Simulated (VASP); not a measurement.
Wanted: the native input for a VASP 6.6.1 run.

```
Task                   : single point
Functional             : b88 exchange, pbe correlation
Potentials or basis    : VASP PAW PBE potentials, release 64 (Se, Ti_sv)
Cutoff                 : 500 eV
k mesh                 : 9 × 9 × 5
Occupations            : fermi-dirac, width 0.05 eV
Spin                   : no spin polarisation
Dipole correction      : no
Further INCAR settings : ALGO = Normal; EDIFF = 1e-06; NBANDS = 19
```

The structure of TiSe2 lies in POSCAR:

```
TiSe2
1.0
    3.5594179010      0.0000000000      0.0000000000
   -1.7797089505      3.0825463250      0.0000000000
    0.0000000000      0.0000000000      6.0437627482
Se Ti
2 1
Direct
    0.6666666667      0.3333333333      0.7448000000
    0.3333333333      0.6666666667      0.2552000000
    0.0000000000      0.0000000000      0.0000000000
```

These files were run (other wordings do the same):

INCAR

```
SYSTEM = TiSe2
PREC = Accurate
ENCUT = 500
EDIFF = 1E-6
ISMEAR = -1
SIGMA = 0.05
LREAL = .False.
LASPH = .True.
NELM = 120
ALGO = Normal
ISIF = 2
LWAVE = .False.
LCHARG = .False.
GGA = LIBXC
LIBXC1 = GGA_X_B88
LIBXC2 = GGA_C_PBE
NBANDS = 19
GGA_COMPAT = .False.
```

KPOINTS

```
Automatic mesh
0
Gamma
  9 9 5
  0 0 0
```

Potentials or basis: VASP PAW PBE potentials, release 64 (Se, Ti_sv).

The run is started by

```console
$ cat potpaw_PBE.64/Se/POTCAR potpaw_PBE.64/Ti_sv/POTCAR > POTCAR
$ mpirun -np 1 vasp_std > vasp.out
```

Results of the run:

```json
{
 "Pressure": "-0.2 GPa",
 "Largest force": "0.124 eV/Å",
 "Band gap on the k mesh": "zero (bands 12 and 13 overlap by 0.54 eV)"
}
```

Caveat: the PAW data sets were made with another functional, which shifts forces and pressure a little.

Wall time 41 s on 1 thread of AMD EPYC 9R45 (Zen 5), on a shared host, peak memory 0.18 GiB.
